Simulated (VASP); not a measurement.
# Dy2H in VASP: a series of runs, part 2 of 2

VASP 6.6.1.

**4. Single point, PBE**

Input file INCAR:

```
  PREC = Accurate
  ENCUT = 500
  EDIFF = 1E-6
  ISMEAR = 0
  SIGMA = 0.2
  LREAL = F
  LASPH = T
  NELM = 200
  ALGO = Normal
  ISIF = 2
  LWAVE = F
  LCHARG = F
  GGA = PE
  NBANDS = 28
  GGA_COMPAT = F
  LMAXMIX = 6
```

Input file KPOINTS:

```
Automatic mesh
0
Gamma
  6 6 2
```

Input file POSCAR:

```
Dy2H
1.0
    3.6168097266      0.0000000000      0.0000000000
   -1.8084048633      3.1322491039      0.0000000000
    0.0000000000      0.0000000000     11.1226359195
Dy H
4 2
Direct
    0.3333333333      0.6666666667      0.1221591745
    0.3333333333      0.6666666667      0.6221591745
    0.6666666667      0.3333333333      0.3778408255
    0.6666666667      0.3333333333      0.8778408255
    1.0000000000      1.0000000000      0.5000000000
    0.0000000000      0.0000000000      0.0000000000
```

Potentials or basis: VASP PAW PBE potentials, release 64 (Dy_3, H), 4f in core.

The run is started by

```console
> cat potpaw_PBE.64/Dy_3/POTCAR potpaw_PBE.64/H/POTCAR > POTCAR
> mpirun -np 1 vasp_std > vasp.out
```

OUTCAR:

```text
PREC = Accurate
   ENCUT = 500
   EDIFF = 1E-6
   ISMEAR = 0
   LREAL = F
   LASPH = T
   NELM = 200
   ISIF = 2
   GGA = PE

 ion  position               nearest neighbor table
   1  0.333  0.667  0.122-   4 3.43   4 3.43   4 3.43   3 3.53   3 3.53   3 3.53
   2  0.333  0.667  0.622-   3 3.43   3 3.43   3 3.43   4 3.53   4 3.53   4 3.53
   3  0.667  0.333  0.378-   2 3.43   2 3.43   2 3.43   1 3.53   1 3.53   1 3.53
   4  0.667  0.333  0.878-   1 3.43   1 3.43   1 3.43   2 3.53   2 3.53   2 3.53
   5  0.000  0.000  0.500-
   6  0.000  0.000  0.000-

  LATTYP: Found a hexagonal cell.
 ALAT       =     3.6168097266
 C/A-ratio  =     3.0752615593

  Lattice vectors:

 A1 = (   3.6168097266,   0.0000000000,   0.0000000000)
 A2 = (  -1.8084048633,   3.1322491039,   0.0000000000)
 A3 = (   0.0000000000,   0.0000000000,  11.1226359195)

Analysis of symmetry for initial positions (statically):
=====================================================================
 Subroutine PRICEL returns following result:

  LATTYP: Found a hexagonal cell.
[... 186 lines left out ...]
 cond. band min:       3.4416323391   @ k =   0.3333   0.0000   0.0000
 fundamental gap:      0.0773833101
 Fermi energy:         3.4086068341

 k-point     1 :       0.0000    0.0000    0.0000
  band No.  band energies     occupation
      1     -20.2994      2.00000
      2     -19.9788      2.00000
      3     -19.8598      2.00000
      4     -19.6721      2.00000
      5     -19.6721      2.00000
      6     -19.6219      2.00000
[... 423 lines left out ...]
     27       7.6001      0.00000
     28       7.6001      0.00000

------------------------ aborting loop because EDIFF is reached ----------------------------------------

  FORCE on cell =-STRESS in cart. coord.  units (eV):
  Direction    XX          YY          ZZ          XY          YZ          ZX
  --------------------------------------------------------------------------------------
  -------------------------------------------------------------------------------------
  Total        0.2288651      0.2288651      0.2936104      0.0000000      0.0000000      0.0000000
  in kB        2.9100498      2.9100498      3.7332952      0.0000000      0.0000000      0.0000000
  external PRESSURE =       3.1844649 kB  Pullay stress =       0.0000000 kB

 VOLUME and BASIS-vectors are now :
 -----------------------------------------------------------------------------
  energy-cutoff  :      500.00
  volume of cell :      126.01
      direct lattice vectors                 reciprocal lattice vectors
     3.616809727  0.000000000  0.000000000     0.276486759  0.159629705  0.000000000
    -1.808404863  3.132249104  0.000000000     0.000000000  0.319259410  0.000000000
     0.000000000  0.000000000 11.122635920     0.000000000  0.000000000  0.089906746

 POSITION                                       TOTAL-FORCE (eV/Angst)
 -----------------------------------------------------------------------------------
     -0.00000      2.08817      1.35873        -0.000000      0.000000     -0.007059
     -0.00000      2.08817      6.92005         0.000000      0.000000     -0.007059
      1.80840      1.04408      4.20259         0.000000     -0.000000      0.007059
      1.80840      1.04408      9.76390        -0.000000     -0.000000      0.007059
      0.00000      0.00000      5.56132        -0.000000      0.000000      0.000000
      0.00000      0.00000      0.00000        -0.000000      0.000000      0.000000
 -----------------------------------------------------------------------------------
    total drift:                               -0.000000      0.000000      0.000000

  FREE ENERGIE OF THE ION-ELECTRON SYSTEM (eV)
  ---------------------------------------------------
  free  energy   TOTEN  =       -26.3868340819 eV

  energy  without entropy=      -26.2821784038  energy(sigma->0) =      -26.33450624
```

OSZICAR:

```text
N       E                     dE             d eps       ncg     rms          rms(c)
DAV:   1     0.168897201750E+03    0.16890E+03   -0.16572E+04   784   0.118E+03
DAV:   2    -0.131605013651E+02   -0.18206E+03   -0.17811E+03   784   0.386E+02
DAV:   3    -0.261453081967E+02   -0.12985E+02   -0.12317E+02  1112   0.580E+01
DAV:   4    -0.268016361128E+02   -0.65633E+00   -0.62999E+00  1064   0.119E+01
DAV:   5    -0.268195288255E+02   -0.17893E-01   -0.17742E-01  1052   0.178E+00    0.370E+01
DAV:   6    -0.264169142402E+02    0.40261E+00   -0.94543E-01  1004   0.371E+00    0.227E+01
DAV:   7    -0.264118432861E+02    0.50710E-02   -0.10611E+00  1052   0.441E+00    0.117E+00
DAV:   8    -0.263912756637E+02    0.20568E-01   -0.72713E-02   936   0.120E+00    0.665E-01
DAV:   9    -0.263870063702E+02    0.42693E-02   -0.45464E-02  1032   0.793E-01    0.434E-01
DAV:  10    -0.263868103330E+02    0.19604E-03   -0.32397E-03   908   0.246E-01    0.121E-01
DAV:  11    -0.263868405326E+02   -0.30200E-04   -0.20143E-04  1120   0.644E-02    0.178E-02
DAV:  12    -0.263868341854E+02    0.63472E-05   -0.17851E-05   916   0.192E-02    0.128E-02
DAV:  13    -0.263868340819E+02    0.10351E-06   -0.54164E-06   820   0.894E-03
   1 F= -.26386834E+02 E0= -.26334506E+02  d E =-.104656E+00
```

stdout:

```text
POSCAR found type information on POSCAR DyH
 POSCAR found :  2 types and       6 ions
 scaLAPACK will be used
 LDA part: xc-table for (Slater+PW92), standard interpolation
 POSCAR, INCAR and KPOINTS ok, starting setup
 FFT: planning ... GRIDC
 FFT: planning ... GRID_SOFT
 FFT: planning ... GRID
 WAVECAR not read
 entering main loop
```

Run time: 38 s. Hardware: 1 thread of AMD EPYC 7R13 (Zen 3), shared host; peak memory 0.22 GiB.

What came out:

```yaml
Free_energy: -26.3868 eV
Pressure: 0.3 GPa
Largest_force: 0.007 eV/Å
Band_gap_on_the_k_mesh: zero (bands 19 and 20 overlap by 1.89 eV)
```

Forces in eV/Å, atoms in the order of the input:
```
Dy   0.000  0.000 -0.007
Dy   0.000  0.000 -0.007
Dy   0.000  0.000  0.007
Dy   0.000  0.000  0.007
H    0.000  0.000  0.000
H    0.000  0.000  0.000
```

Caveat: spin-orbit coupling is left out, which moves the levels of the heavy elements; the 4f electrons are frozen in the core, so they carry no moment and show no levels. Spin polarisation is off, so any magnetic state and its effect on volume and gap are missing.

**5. Relaxation of cell and atoms, PBE**

This run uses another cell than the first one, of 18.12 Å³/atom.

Input file INCAR:

```
PREC = Accurate
ENCUT = 500
EDIFF = 1E-7
ISMEAR = 0
SIGMA = 0.2
LREAL = False
LASPH = True
NELM = 200
ALGO = Normal
ISIF = 3
LWAVE = False
LCHARG = False
GGA = PE
IBRION = 2
NSW = 36
EDIFFG = -0.08
GGA_COMPAT = False
NELMIN = 4
LMAXMIX = 6
```

Input file KPOINTS:

```
regular mesh
0
Gamma
  7 7 4
```

Input file POSCAR:

```
Dy2H
1.0
    3.3844212500      0.0000000000      0.0000000000
   -1.6922106300      2.9309947800      0.0000000000
    0.0000000000      0.0000000000      5.4808831000
Dy H
2 1
Direct
    0.3333333300      0.6666666700      0.2500000000
    0.6666666700      0.3333333300      0.7500000000
    0.0000000000      0.0000000000      0.0000000000
```

The run is started by

```console
> cat potpaw_PBE.64/Dy_3/POTCAR potpaw_PBE.64/H/POTCAR > POTCAR
> mpirun -np 1 vasp_std > vasp.out
```

It took 62 s on 1 thread of AMD EPYC 7R13 (Zen 3), shared host; peak memory 0.16 GiB.

It converged, with:

```yaml
Free_energy: -13.1747 eV
Relaxed_volume: 21.25 Å³/atom
Relaxed_cell: a = 3.636 Å, b = 3.636 Å, c = 5.568 Å, α = 90.00°, β = 90.00°, γ = 120.00°
Space_group_after_relaxing_to_0.1_Å: P-3m1 (No. 164)
Energy_gained_by_relaxing: 95.3 meV/atom
Ionic_steps: 5
Pressure_after_relaxing: -0.1 GPa
Largest_force_after_relaxing: 0.063 eV/Å
Band_gap_on_the_k_mesh: zero (an odd number of electrons rules out a gap without spin polarisation)
```

Forces in eV/Å, atoms in the order of the input:
```
Dy   0.000  0.000 -0.063
Dy   0.000  0.000  0.063
H    0.000  0.000  0.000
```

Stress tensor (GPa, compression positive):
```
-0.20  0.00  0.00
 0.00 -0.20  0.00
 0.00  0.00 -0.05
```

The path:
```csv
step,energy change (eV),largest force (eV/Å),pressure (GPa),volume (Å³)
1,0.0000,0.0936,9.93,54.37
2,-0.2652,0.1992,-0.22,63.69
3,-0.2652,0.1990,-0.19,63.65
4,-0.2782,0.1580,-0.18,63.71
5,-0.2859,0.0629,-0.15,63.75
```

Final structure:
```cif
data_structure
_symmetry_space_group_name_H-M 'P 1'
_symmetry_Int_Tables_number 1
_cell_length_a 3.6363
_cell_length_b 3.6363
_cell_length_c 5.5676
_cell_angle_alpha 90.000
_cell_angle_beta 90.000
_cell_angle_gamma 120.000
_cell_volume 63.75
loop_
_atom_site_label
_atom_site_type_symbol
_atom_site_fract_x
_atom_site_fract_y
_atom_site_fract_z
_atom_site_occupancy
Dy1 Dy 0.33333 0.66667 0.24506 1
Dy2 Dy 0.66667 0.33333 0.75494 1
H1 H 0.00000 0.00000 0.00000 1
```

Levels at points of the mesh, in eV from the Fermi level:
```csv
k point,band 5,band 6,band 7,band 8,band 9,band 10,band 11,band 12,band 13
"(0.00, 0.00, 0.00)",-23.01,-22.97,-6.85,-2.29,-1.06,1.51,1.51,2.27,2.38
"(0.00, 0.00, 0.50)",-23.06,-23.06,-6.19,-3.52,0.64,0.80,1.33,1.33,1.56
```

Caveat: the volume moved by over 15 % at a fixed basis, so the end points are rough; spin-orbit coupling is left out, which moves the levels of the heavy elements; the 4f electrons are frozen in the core, so they carry no moment and show no levels; the relaxation stopped at a loose force limit of 0.08 eV/Å, so its end isn't a converged minimum. Spin polarisation is off, so any magnetic state and its effect on volume and gap are missing.

**6. Single point, PBE**

This run uses another cell than the first one, of 20.88 Å³/atom.

Input file INCAR:

```
PREC     = Accurate       # precision mode
ENCUT    = 500            # plane-wave cutoff, eV
EDIFF    = 1E-6           # SCF threshold, eV
ISMEAR   = 0              # smearing method
SIGMA    = 0.1            # smearing width, eV
LREAL    = F              # projectors in reciprocal space
LASPH    = T              # aspherical terms in the spheres
NELM     = 200            # most SCF steps
ALGO     = Normal         # electronic algorithm
ISIF     = 2              # what is computed and relaxed
LWAVE    = F              # write WAVECAR
LCHARG   = F              # write CHGCAR
GGA      = PE             # functional
NBANDS   = 16             # bands
GGA_COMPAT= F            
LMAXMIX  = 6              # l up to which the mixer works
```

Input file KPOINTS:

```
regular mesh
0
Gamma
  6 6 4
```

Input file POSCAR:

```
Dy2H
1.0
    3.6055852590      0.0000000000      0.0000000000
   -1.8027926295      3.1225284298      0.0000000000
    0.0000000000      0.0000000000      5.5631288232
Dy H
2 1
Direct
    0.3333333333      0.6666666667      0.2428601453
    0.6666666667      0.3333333333      0.7571398547
    0.0000000000      0.0000000000      0.0000000000
```

Potentials or basis: VASP PAW PBE potentials, release 64 (Dy_3, H), 4f in core.

The run is started by

```console
> cat potpaw_PBE.64/Dy_3/POTCAR potpaw_PBE.64/H/POTCAR > POTCAR
> mpirun -np 1 vasp_std > vasp.out
```

Run time: 14 s. Hardware: 1 thread of AMD EPYC 9R45 (Zen 5), shared host; peak memory 0.15 GiB.

The run converged. Its results:

| Item | Value |
| --- | --- |
| Free energy | -13.1710 eV |
| Pressure | 0.6 GPa |
| Largest force | 0.070 eV/Å |
| Band gap on the k mesh | zero (an odd number of electrons rules out a gap without spin polarisation) |

Forces in eV/Å, atoms in the order of the input:
```
Dy   0.000  0.000  0.070
Dy   0.000  0.000 -0.070
H    0.000  0.000  0.000
```

Stress tensor (GPa, compression positive):
```
0.67 0.00 0.00
0.00 0.67 0.00
0.00 0.00 0.46
```

Levels at points of the mesh, in eV from the Fermi level:
```csv
k point,band 6,band 7,band 8,band 9,band 10,band 11,band 12,band 13
"(0.00, 0.00, 0.00)",-22.90,-6.90,-2.34,-1.07,1.53,1.53,2.27,2.40
"(0.50, 0.00, 0.00)",-23.00,-5.17,-2.09,-1.22,-0.26,1.17,1.48,2.08
"(0.00, 0.00, 0.50)",-22.99,-6.25,-3.53,0.68,0.70,1.35,1.35,1.61
"(0.50, 0.00, 0.50)",-23.08,-5.31,-2.09,-0.21,0.10,0.39,1.45,2.41
```

Caveat: spin-orbit coupling is left out, which moves the levels of the heavy elements; the 4f electrons are frozen in the core, so they carry no moment and show no levels.

**7. The runs side by side**

```csv
task,cell,k mesh,smearing,gap on the mesh (eV),pressure (GPa),largest force (eV/Å)
single point,"a = 3.617, b = 3.617, c = 5.561 Å, angles 90.0, 90.0, 120.0°, 3 atoms, atomic positions A",12 × 12 × 6,gaussian 0.1 eV,none,0.4,-
single point,"a = 3.614, b = 3.612, c = 11.133 Å, angles 90.0, 90.0, 120.0°, 6 atoms, atomic positions B",6 × 6 × 2,gaussian 0.2 eV,none,0.4,-
single point,"a = 3.617, b = 3.617, c = 11.123 Å, angles 90.0, 90.0, 120.0°, 6 atoms, atomic positions B",6 × 6 × 2,gaussian 0.2 eV,none,0.3,0.01
relaxation of cell and atoms,"relaxed from a = 3.384, b = 3.384, c = 5.481 Å, angles 90.0, 90.0, 120.0°, 3 atoms, atomic positions C",7 × 7 × 4,gaussian 0.2 eV,none,-0.1,0.06
single point,"a = 3.606, b = 3.606, c = 5.563 Å, angles 90.0, 90.0, 120.0°, 3 atoms, atomic positions A",6 × 6 × 4,gaussian 0.1 eV,none,0.6,0.07
```

Alike in all rows: level PBE; potentials or basis VASP PAW PBE potentials, release 64 (Dy_3, H), 4f in core; no spin polarisation; cutoff (eV) 500.

Caveats: spin-orbit coupling is left out, which moves the levels of the heavy elements; the 4f electrons are frozen in the core, so they carry no moment and show no levels; the volume moved by over 15 % at a fixed basis, so the end points are rough (at least some runs); the relaxation stopped at a loose force limit of 0.08 eV/Å, so its end isn't a converged minimum (at least some runs).

Total energies depend on the potentials used, so only differences within one code and one set of settings carry meaning.
